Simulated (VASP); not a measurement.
# CuF (Pm-3m) in VASP: settings compared

The runs below take CuF through single point, with PBE-based screened hybrid with 75 % exact exchange, PBE.

Everything below comes from runs of VASP 6.6.1. Logs are shortened: lines on timing, memory, paths and dates and some standing lists are left out, and cuts for length are marked.

## (1) The cell of the first run

The structure is cubic, space group Pm-3m (No. 221). The conventional cell has a = 2.738 Å, b = 2.738 Å, c = 2.738 Å, α = 90.00°, β = 90.00°, γ = 90.00°. Cu (site symmetry m-3m) has 8 F at 2.37 Å and 6 Cu at 2.74 Å within 3.1 Å. F (site symmetry m-3m) has 8 Cu at 2.37 Å and 6 F at 2.74 Å within 3.1 Å.

## (2) Single point, PBE-based screened hybrid with 75 % exact exchange

POSCAR reads:

```
CuF
1.0
    2.7384616894      0.0000000000      0.0000000000
    0.0000000000      2.7384616894      0.0000000000
    0.0000000000      0.0000000000      2.7384616894
Cu F
1 1
Direct
    0.0000000000      0.0000000000      0.0000000000
    0.5000000000      0.5000000000      0.5000000000
```

INCAR.step1 reads:

```
SYSTEM = CuF
PREC = Accurate
ENCUT = 520
EDIFF = 1E-5
ISMEAR = -1
SIGMA = 0.02
LREAL = .False.
LASPH = .True.
NELM = 120
ALGO = Normal
ISIF = 2
LWAVE = .True.
LCHARG = .False.
GGA = PE
NBANDS = 16
GGA_COMPAT = .False.
```

INCAR.step2 reads:

```
SYSTEM = CuF
PREC = Accurate
ENCUT = 520
EDIFF = 1E-6
ISMEAR = -1
SIGMA = 0.02
LREAL = .False.
LASPH = .True.
NELM = 120
ALGO = Normal
ISIF = 2
LWAVE = .False.
LCHARG = .False.
GGA = PE
LHFCALC = .True.
AEXX = 0.75
HFSCREEN = 0.2078
PRECFOCK = Normal
ISTART = 1
NBANDS = 16
GGA_COMPAT = .False.
```

KPOINTS reads:

```
regular mesh
0
Gamma
  4 4 4
  0 0 0
```

Potentials or basis: VASP PAW PBE potentials, release 64 (Cu, F).

Launch:

```console
$ cat potpaw_PBE.64/Cu/POTCAR potpaw_PBE.64/F/POTCAR > POTCAR
$ cp INCAR.step1 INCAR
$ mpirun -np 1 vasp_std > vasp.out
$ cp INCAR.step2 INCAR
$ mpirun -np 1 vasp_std > vasp.out
```

OUTCAR:

```text
SYSTEM = CuF
   PREC = Accurate
   ENCUT = 520
   EDIFF = 1E-6
   ISMEAR = -1
   LREAL = .False.
   LASPH = .True.
   NELM = 120
   ISIF = 2
   GGA = PE
   LHFCALC = .True.
   AEXX = 0.75
   HFSCREEN = 0.2078
   PRECFOCK = Normal
   ISTART = 1

 ion  position               nearest neighbor table
   1  0.000  0.000  0.000-
   2  0.500  0.500  0.500-

  LATTYP: Found a simple cubic cell.
 ALAT       =     2.7384616894

  Lattice vectors:

 A1 = (   2.7384616894,   0.0000000000,   0.0000000000)
 A2 = (   0.0000000000,   2.7384616894,   0.0000000000)
 A3 = (   0.0000000000,   0.0000000000,   2.7384616894)

Analysis of symmetry for initial positions (statically):
=====================================================================
 Subroutine PRICEL returns:
 Original cell was already a primitive cell.

 Routine SETGRP: Setting up the symmetry group for a
 simple cubic supercell.

 Subroutine GETGRP returns: Found 48 space group operations
 (whereof 48 operations were pure point group operations)
 out of a pool of 48 trial point group operations.

The static configuration has the point symmetry O_h .

Analysis of symmetry for dynamics (positions and initial velocities):
=====================================================================
 Subroutine PRICEL returns:
 Original cell was already a primitive cell.

 Routine SETGRP: Setting up the symmetry group for a
 simple cubic supercell.

 Subroutine GETGRP returns: Found 48 space group operations
 (whereof 48 operations were pure point group operations)
 out of a pool of 48 trial point group operations.

The dynamic configuration has the point symmetry O_h .

 Subroutine INISYM returns: Found 48 space group operations
 (whereof 48 operations are pure point group operations),
 and found     1 'primitive' translations

----------------------------------------------------------------------------------------

                                     Primitive cell

  volume of cell :      20.5362

  direct lattice vectors                    reciprocal lattice vectors
     2.738461689  0.000000000  0.000000000     0.365168519  0.000000000  0.000000000
     0.000000000  2.738461689  0.000000000     0.000000000  0.365168519  0.000000000
     0.000000000  0.000000000  2.738461689     0.000000000  0.000000000  0.365168519

  length of vectors
     2.738461689  2.738461689  2.738461689     0.365168519  0.365168519  0.365168519

  position of ions in fractional coordinates (direct lattice)
     0.000000000  0.000000000  0.000000000
     0.500000000  0.500000000  0.500000000

  ion indices of the primitive-cell ions
   primitive index   ion index
                 1           1
                 2           2

----------------------------------------------------------------------------------------

 KPOINTS: regular mesh

Automatic generation of k-mesh.
 Grid dimensions read from file:
 generate k-points for:    4    4    4

 Generating k-lattice:

  Cartesian coordinates                     Fractional coordinates (reciprocal lattice)
     0.091292130  0.000000000  0.000000000     0.250000000  0.000000000  0.000000000
     0.000000000  0.091292130  0.000000000     0.000000000  0.250000000  0.000000000
     0.000000000  0.000000000  0.091292130     0.000000000  0.000000000  0.250000000

  Length of vectors
     0.091292130  0.091292130  0.091292130

  Shift w.r.t. Gamma in fractional coordinates (k-lattice)
     0.000000000  0.000000000  0.000000000

 Subroutine IBZKPT returns following result:
 ===========================================

 Found     10 irreducible k-points:

 Following reciprocal coordinates:
            Coordinates               Weight
  0.000000  0.000000  0.000000      1.000000
  0.250000  0.000000  0.000000      6.000000
  0.500000  0.000000  0.000000      3.000000
  0.250000  0.250000  0.000000     12.000000
  0.500000  0.250000  0.000000     12.000000
  0.500000  0.500000  0.000000      3.000000
  0.250000  0.250000  0.250000      8.000000
  0.500000  0.250000  0.250000     12.000000
  0.500000  0.500000  0.250000      6.000000
  0.500000  0.500000  0.500000      1.000000
   k-points           NKPTS =     10   k-points in BZ     NKDIM =     64   number of bands    NBANDS=     16
   number of dos      NEDOS =    301   number of ions     NIONS =      2
   total plane-waves  NPLWV =   8000
   dimension x,y,z NGX =    20 NGY =   20 NGZ =   20
   dimension x,y,z NGXF=    40 NGYF=   40 NGZF=   40
   ions per type =               1   1
   NGX,Y,Z   is equivalent  to a cutoff of  12.14, 12.14, 12.14 a.u.
   NGXF,Y,Z  is equivalent  to a cutoff of  24.28, 24.28, 24.28 a.u.
 SYSTEM =  CuF
   PREC   = accura    normal or accurate (medium, high low for compatibility)
   ISTART =      1    job   : 0-new  1-cont  2-samecut
   ICHARG =      0    charge: 1-file 2-atom 10-const
   ISPIN  =      1    spin polarized calculation?
   LNONCOLLINEAR =      F non collinear calculations
   LSORBIT =      F    spin-orbit coupling
   LASPH  =      T    aspherical Exc in radial PAW
   ENCUT  =  520.0 eV  38.22 Ry    6.18 a.u.   5.09  5.09  5.09*2*pi/ulx,y,z
   NELM   =    120;   NELMIN=  2; NELMDL=  0     # of ELM steps
   EDIFF  = 0.1E-05   stopping-criterion for ELM
   LREAL  =      F    real-space projection
   EDIFFG = 0.1E-04   stopping-criterion for IOM
   NSW    =      0    number of steps for IOM
   IBRION =     -1    ionic relax: 0-MD 1-quasi-New 2-CG
   NFREE  =      0    steps in history (QN), initial steepest desc. (CG)
   ISIF   =      2    stress and relaxation
   ISYM   =      3    0-nonsym 1-usesym 2-fastsym
   POTIM  = 0.5000    time-step for ionic-motion
   TEBEG  =    0.0;   TEEND  =   0.0 temperature during run
   PSTRESS=    0.0 pullay stress
   NELECT =      18.0000    total number of electrons
   NUPDOWN=      -1.0000    fix difference up-down
   EMIN   =  10.00;   EMAX   =-10.00  energy-range for DOS
   EFERMI =   0.00;   METHOD = LEGACY
   ISMEAR =    -1;   SIGMA  =   0.02  broadening in eV -4-tet -1-fermi 0-gaus
   EFERMI_NEDOS =   21; number of points for ismear=-14 and -15
   IALGO  =     38    algorithm
   IMIX   =      1    mixing-type and parameters
     AMIX     =   0.40;   BMIX     =  1.00
     AMIX_MAG =   1.60;   BMIX_MAG =  1.00
  volume/ion in A,a.u.               =      10.27        69.29
  Fermi-wavevector in a.u.,A,eV,Ry     =   1.566723  2.960678 33.397163  2.454622
  Thomas-Fermi vector in A             =   2.669009
   LORBIT       =      0    0 simple, 1 ext, 2 COOP (PROOUT), +10 PAW based schemes
   GGA     = PE    functional components
   LHFCALC =     T    Hartree Fock is set to
   PRECFOCK=normal    Normal, Fast or Accurate (Low or Medium for compatibility)
   ENCUT4O =  -1.0   cutoff for four orbital integrals eV
   NKREDX  =     1    reduce k-point grid by
   NKREDY  =     1    reduce k-point grid by
   NKREDZ  =     1    reduce k-point grid by
   AEXX    =    0.7500 exact exchange contribution
   HFSCREEN=    0.2078 screening length (either q_TF or 0.3 A-1)
   HFSCREENC=   0.2078 screening length for correlation (either q_TF or 0.3 A-1)
   ENCUTFOCK=  -1.0 apply spherical cutoff to Coloumb kernel
   IVDW    =     0    specifies the selected vdW correction
   LEPSILON=     F    determine dielectric tensor
   LRPA    =     F    only Hartree local field effects (RPA)
 non-spin polarized calculation
  energy-cutoff  :      520.00
  volume of cell :       20.54
 maximum number of plane-waves:       568
  NGX = 16; NGY = 16; NGZ = 16

 number of electron      17.9999959 magnetization

 Free energy of the ion-electron system (eV)
  ---------------------------------------------------
  ext. energy  EPLUGINS =         0.00000000
  ---------------------------------------------------
  free energy    TOTEN  =       -13.25734173 eV

  energy without entropy =      -13.25734173  energy(sigma->0) =      -13.25734173

 E-fermi :   0.4208     XC(G=0):  -5.2224

 val. band max:       -0.0086683048   @ k =   0.5000   0.5000   0.5000
 cond. band min:       5.3255587326   @ k =   0.0000   0.0000   0.0000
 fundamental gap:      5.3342270374
 Fermi energy:         0.4208162403

 k-point     1 :       0.0000    0.0000    0.0000
  band No.  band energies     occupation
      1     -28.9413      2.00000
      2      -4.4850      2.00000
      3      -4.4850      2.00000
      4      -4.4850      2.00000
      5      -2.2460      2.00000
      6      -2.2460      2.00000
[... 8 lines left out ...]
     15      26.0570      0.00000
     16      39.2173      0.00000

 k-point     2 :       0.2500    0.0000    0.0000
  band No.  band energies     occupation
      1     -28.7288      2.00000
      2      -6.4874      2.00000
      3      -4.6786      2.00000
      4      -4.6786      2.00000
      5      -2.1388      2.00000
      6      -1.3037      2.00000
[... 8 lines left out ...]
     15      30.4037      0.00000
     16      32.6274      0.00000

 k-point     3 :       0.5000    0.0000    0.0000
  band No.  band energies     occupation
      1     -28.5048      2.00000
      2      -7.9700      2.00000
      3      -4.8572      2.00000
      4      -4.8572      2.00000
      5      -2.0294      2.00000
      6      -0.8610      2.00000
[... 8 lines left out ...]
     15      29.1704      0.00000
     16      35.5714      0.00000

 k-point     4 :       0.2500    0.2500    0.0000
  band No.  band energies     occupation
      1     -28.5448      2.00000
      2      -6.4288      2.00000
      3      -5.8226      2.00000
      4      -4.5653      2.00000
      5      -1.7898      2.00000
      6      -1.1228      2.00000
[... 8 lines left out ...]
     15      31.0783      0.00000
     16      33.2804      0.00000

 k-point     5 :       0.5000    0.2500    0.0000
  band No.  band energies     occupation
      1     -28.3526      2.00000
      2      -7.3834      2.00000
      3      -5.7848      2.00000
      4      -4.4673      2.00000
      5      -1.7384      2.00000
      6      -1.2311      2.00000
[... 8 lines left out ...]
     15      32.5344      0.00000
     16      32.7586      0.00000

 k-point     6 :       0.5000    0.5000    0.0000
  band No.  band energies     occupation
      1     -28.1943      2.00000
      2      -6.7081      2.00000
      3      -6.7081      2.00000
      4      -3.9592      2.00000
      5      -1.7782      2.00000
      6      -1.7086      2.00000
[... 8 lines left out ...]
     15      31.9693      0.00000
     16      32.1771      0.00000

 k-point     7 :       0.2500    0.2500    0.2500
  band No.  band energies     occupation
      1     -28.3734      2.00000
      2      -6.0264      2.00000
      3      -5.9171      2.00000
      4      -5.9171      2.00000
      5      -1.3027      2.00000
      6      -1.2156      2.00000
[... 8 lines left out ...]
     15      27.7410      0.00000
     16      34.9411      0.00000

 k-point     8 :       0.5000    0.2500    0.2500
  band No.  band energies     occupation
      1     -28.1950      2.00000
      2      -7.1210      2.00000
      3      -6.0150      2.00000
      4      -5.5086      2.00000
      5      -1.4404      2.00000
      6      -1.1773      2.00000
[... 8 lines left out ...]
     15      27.2843      0.00000
     16      32.1873      0.00000

 k-point     9 :       0.5000    0.5000    0.2500
  band No.  band energies     occupation
      1     -28.0309      2.00000
      2      -6.8790      2.00000
      3      -6.8790      2.00000
      4      -5.7980      2.00000
      5      -0.8979      2.00000
      6      -0.7908      2.00000
[... 8 lines left out ...]
     15      28.1377      0.00000
     16      28.1377      0.00000

 k-point    10 :       0.5000    0.5000    0.5000
  band No.  band energies     occupation
      1     -27.8609      2.00000
      2      -7.0385      2.00000
      3      -7.0385      2.00000
      4      -7.0385      2.00000
      5      -0.1946      2.00000
      6      -0.1946      2.00000
[... 8 lines left out ...]
     15      27.0481      0.00000
     16      27.0481      0.00000

------------------------ aborting loop because EDIFF is reached ----------------------------------------

  FORCE on cell =-STRESS in cart. coord.  units (eV):
  Direction    XX          YY          ZZ          XY          YZ          ZX
  --------------------------------------------------------------------------------------
  -------------------------------------------------------------------------------------
  Total       -0.1177092     -0.1177092     -0.1177092      0.0000000      0.0000000     -0.0000000
  in kB       -9.1833458     -9.1833458     -9.1833458      0.0000000      0.0000000     -0.0000000
  external PRESSURE =      -9.1833458 kB  Pullay stress =       0.0000000 kB

 VOLUME and BASIS-vectors are now :
 -----------------------------------------------------------------------------
  energy-cutoff  :      520.00
  volume of cell :       20.54
      direct lattice vectors                 reciprocal lattice vectors
     2.738461689  0.000000000  0.000000000     0.365168519  0.000000000  0.000000000
     0.000000000  2.738461689  0.000000000     0.000000000  0.365168519  0.000000000
     0.000000000  0.000000000  2.738461689     0.000000000  0.000000000  0.365168519

 POSITION                                       TOTAL-FORCE (eV/Angst)
 -----------------------------------------------------------------------------------
      0.00000      0.00000      0.00000         0.000000      0.000000      0.000000
      1.36923      1.36923      1.36923         0.000000      0.000000      0.000000
 -----------------------------------------------------------------------------------
    total drift:                               -0.000001     -0.000001     -0.000001

  FREE ENERGIE OF THE ION-ELECTRON SYSTEM (eV)
  ---------------------------------------------------
  free  energy   TOTEN  =       -13.2573417320 eV

  energy  without entropy=      -13.2573417320  energy(sigma->0) =      -13.25734173
```

Run time: 2.4 min. Hardware: 1 thread of Intel Xeon (Emerald Rapids), shared host; peak memory 0.23 GiB.

What came out:

```yaml
Free_energy: -13.2573 eV
Pressure: -0.9 GPa
Band_gap_on_the_k_mesh: 5.33 eV (least direct gap 6.24 eV)
```

Caveat: the k points lie up to 0.57 Å⁻¹ apart; the structure was generated, so it needn't be the stable form of CuF; the PAW data sets were made with another functional, which shifts forces and pressure a little. A k mesh can miss the band edges.

[end of part 1 of 2]

The gap in the log of VASP goes by the Fermi energy; the results here count the filled bands.